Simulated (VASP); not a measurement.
## CO2: single point with PBEsol

The system is CO2.

```
O C
1.0
     2.53047   -2.29188    0.00000
     2.53047    2.29188    0.00000
     0.00000    0.00000    6.58717
O C
4 2
Direct
  0.30041 0.69959 0.60969
  0.69959 0.30041 0.39031
  0.19959 0.80041 0.10969
  0.80041 0.19959 0.89031
  0.50000 0.50000 0.50000
  0.00000 0.00000 0.00000
```

* Program: VASP 6.6.1
* Task: single point
* Functional: PBEsol
* Potentials or basis: VASP PAW PBE potentials, release 64 (O, C)
* Cutoff: 520 eV
* k mesh: 7 × 7 × 4
* Occupations: fermi-dirac, width 0.05 eV
* Spin: no spin polarisation

```
Pressure               : 4.1 GPa
Largest force          : 0.710 eV/Å
Band gap on the k mesh : 6.63 eV (least direct gap 7.29 eV)
```

Forces in eV/Å, atoms in the order of the input:
```
O    0.000  0.558  0.438
O    0.000 -0.558 -0.438
O    0.000 -0.558  0.438
O    0.000  0.558 -0.438
C    0.000  0.000  0.000
C    0.000  0.000  0.000
```

Stress tensor (GPa, compression positive):
```
2.04 0.00 0.00
0.00 6.17 0.00
0.00 0.00 4.10
```

Levels at points of the mesh, in eV from the valence-band top:
```tsv
k point	band 13	band 14	band 15	band 16	band 17	band 18	band 19	band 20
(0.00, 0.00, 0.00)	-1.05	-1.02	-0.69	-0.66	6.63	6.93	7.50	7.64
(0.00, 0.00, 0.50)	-0.86	-0.86	-0.83	-0.83	7.28	7.28	7.66	7.66
```

It took 100 s on 1 thread of AMD EPYC 7R43 64-Core Processor (Zen 3), on a shared host, peak memory 0.18 GiB.

Caveat: the cell stands under pressure; this functional lacks dispersion, which holds the molecules together, so the pressure and a relaxed volume are unreliable; the PAW data sets were made with another functional, which shifts forces and pressure a little. A k mesh can miss the band edges.
